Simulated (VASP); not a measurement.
Input of a VASP 6.6.1 run:

Contents of INCAR:

```
SYSTEM = ZrC
  ALGO = Normal
  EDIFF = 1E-8
  ENCUT = 520
  GGA = PE
  GGA_COMPAT = .FALSE.
  ISIF = 2
  ISMEAR = -1
  IVDW = 12
  LASPH = .TRUE.
  LCHARG = .FALSE.
  LEFG = .TRUE.
  LREAL = .FALSE.
  LWAVE = .FALSE.
  NBANDS = 15
  NELM = 120
  PREC = Accurate
  SIGMA = 0.05
```

KPOINTS

```
k-points
0
G
  12 12 12
  0 0 0
```

File POSCAR:

```
ZrC
1.0
    0.0000000000      2.3650000000      2.3650000000
    2.3650000000      0.0000000000      2.3650000000
    2.3650000000      2.3650000000      0.0000000000
Zr C
1 1
Direct
    0.5000000000      0.5000000000      0.5000000000
    0.0000000000      0.0000000000      0.0000000000
```

Potentials or basis: VASP PAW PBE potentials, release 64 (Zr_sv, C).

The run is started by

```sh
$ cat potpaw_PBE.64/Zr_sv/POTCAR potpaw_PBE.64/C/POTCAR > POTCAR
$ mpirun -np 1 vasp_std > vasp.out
```

Q: What does it give for the dispersion energy per atom?

A: -0.392 eV.

Q: What does it give for the pressure?

A: -7.6 GPa.

Q: Estimate the band gap on the k mesh.

A: Zero (bands 8 and 9 overlap by 1.30 eV).

Caveat: the cell stands under tension.

Cost: the VASP run behind this (2 atoms in its input) took 44 s of wall time on one MPI rank of Intel Xeon 8259CL. The host was shared with other jobs, which can slow a run.
